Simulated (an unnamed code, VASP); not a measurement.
# Two plane-wave programs on LaO6

```xyz
7
Lattice="4.6810 0.0000 0.0000 0.0000 4.6810 0.0000 0.0000 0.0000 4.6810" Properties=species:S:1:pos:R:3 pbc="T T T"
La    0.0000    0.0000    0.0000
O     4.0219    2.3405    2.3405
O     0.6591    2.3405    2.3405
O     2.3405    2.3405    4.0219
O     2.3405    2.3405    0.6591
O     2.3405    0.6591    2.3405
O     2.3405    4.0219    2.3405
```

Change from the starting cell: species swapped into the PrB6 type (Pm-3m, No. 221).

Alike in both runs: functional PBE; k mesh 4 × 4 × 4; occupations gaussian, width 0.1 eV; no spin polarisation.

The unnamed code relaxed the structure, and its values are those at the end. VASP's run is a single point on that final structure, the one shown.

```csv
,VASP,unnamed code
version,VASP 6.6.1,unnamed code
potentials or method,"VASP PAW PBE potentials, release 64 (La, O_h)","scalar-relativistic, plane waves, PAW"
plane-wave cutoff (eV),1340,420
valence electrons in the cell,47,47
```

```csv
,VASP,unnamed code,unnamed code less VASP
gap on the k mesh at the Fermi level (eV),none,none,-
pressure (GPa),-0.2,0.1,+0.34
rms of the force components (eV/Å),0.006,0.003,-0.0026
```

A gap of «none» marks a metal or a gap that the smearing closes. The functional is the same, so the differences come from potentials, cutoffs and numerics.

Spin-orbit coupling is off throughout.

Cost of the runs:

|  | unnamed code | VASP |
| --- | --- | --- |
| wall time | 27 s | not given |
| run on | 1 thread | 1 core |
| processor | Arm Neoverse V1 | AMD EPYC 9R45 (Zen 5) |
| launch command | `dft run input.yaml --threads 1 --pin off --max-ram 2048MiB --backend cpu --events-out ev --progress --plain --runs-dir out` | `mpirun -np 1 vasp_std > vasp.out` |

Each run was timed once on a shared host, so it is rough. The unnamed code's time covers its whole relaxation, of 11 steps. The unnamed code was a development build.
